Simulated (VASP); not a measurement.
The system is V3Se4F.

```
CELL_PARAMETERS angstrom
5.42213 0.00000 0.00000
-2.71107 4.69571 0.00000
0.00000 0.00000 7.26202
ATOMIC_POSITIONS crystal
V 0.50000 0.00000 0.00000
V 0.00000 0.50000 0.00000
V 0.50000 0.50000 0.00000
Se 0.50000 0.00000 0.50000
Se 0.00000 0.50000 0.50000
Se 0.50000 0.50000 0.50000
Se 0.00000 0.00000 0.50000
F 0.00000 0.00000 0.00000
```

The cell was generated, and may not be a known phase.

```yaml
Program: VASP 6.6.1
Task: relaxation of cell and atoms
Functional: PBE
Potentials_or_basis: VASP PAW PBE potentials, release 64 (V_sv, Se, F)
Cutoff: 600 eV
k_mesh: 3 × 3 × 2
Occupations: gaussian, width 0.15 eV
Spin: collinear spin, ferromagnetic start
Starting_moments: "[2.0, 2.0, 2.0, 0.0, 0.0, 0.0, 0.0, 0.0] μB"
```

At the start: pressure 0.5 GPa; volume 23.11 Å³/atom.

Problem. Where does the relaxation end?

Solution. Over 18 steps the energy falls by 402.4 meV/atom and the volume is 17.96 Å³/atom (-22.3 %); space group P6/mmm (No. 191, to 0.1 Å) before and after; moment 0.00 μB per cell.

The path:
| step | energy change (eV) | largest force (eV/Å) | pressure (GPa) | volume (Å³) |
| --- | --- | --- | --- | --- |
| 1 | 0.0000 | 0.0000 | 0.50 | 184.90 |
| 2 | -0.9476 | 0.0000 | -3.78 | 186.23 |
| 3 | -1.4292 | 0.0000 | -6.74 | 186.40 |
| 4 | -1.8599 | 0.0000 | -8.14 | 183.96 |
| 5 | -0.0205 | 0.0000 | 18.43 | 166.68 |
| 6 | -0.1644 | 0.0000 | -13.70 | 183.41 |
| 7 | -2.0291 | 0.0000 | -10.09 | 177.00 |
| 8 | -1.9183 | 0.0000 | -2.42 | 172.35 |
| 9 | -2.1165 | 0.0000 | -9.19 | 176.28 |
| 10 | -2.0809 | 0.0000 | -0.13 | 165.04 |
| 11 | -2.3277 | 0.0000 | -5.46 | 170.62 |
| 12 | -2.6042 | 0.0000 | -5.05 | 165.17 |
| 13 | -3.1687 | 0.0000 | -2.20 | 149.24 |
| 14 | -1.8301 | 0.0000 | 18.21 | 119.38 |
| 15 | -3.2163 | 0.0000 | -0.88 | 144.85 |
| 16 | -3.2175 | 0.0000 | -0.34 | 143.72 |
| 17 | -3.2176 | 0.0000 | -0.52 | 144.24 |
| 18 | -3.2191 | 0.0000 | 0.03 | 143.66 |

Final structure:
```
CELL_PARAMETERS angstrom
5.91069 0.00000 0.00000
-2.95535 5.11881 0.00000
0.00000 0.00000 4.74815
ATOMIC_POSITIONS crystal
V 0.50000 0.00000 0.00000
V 0.00000 0.50000 0.00000
V 0.50000 0.50000 0.00000
Se 0.50000 0.00000 0.50000
Se 0.00000 0.50000 0.50000
Se 0.50000 0.50000 0.50000
Se 0.00000 0.00000 0.50000
F 0.00000 0.00000 0.00000
```

Caveat: the k points lie up to 0.66 Å⁻¹ apart in the final cell; the volume moved by over 15 % at a fixed basis, so the end points are rough; the moments typed at the start vanished in this run.

Run time: the PBE cell relaxation behind this (8 atoms in its input) took 63 min of wall time on one MPI rank of Intel Xeon 8259CL. The command was `mpirun -np 1 vasp_std > vasp.out`. The host was shared, so the time is rough.
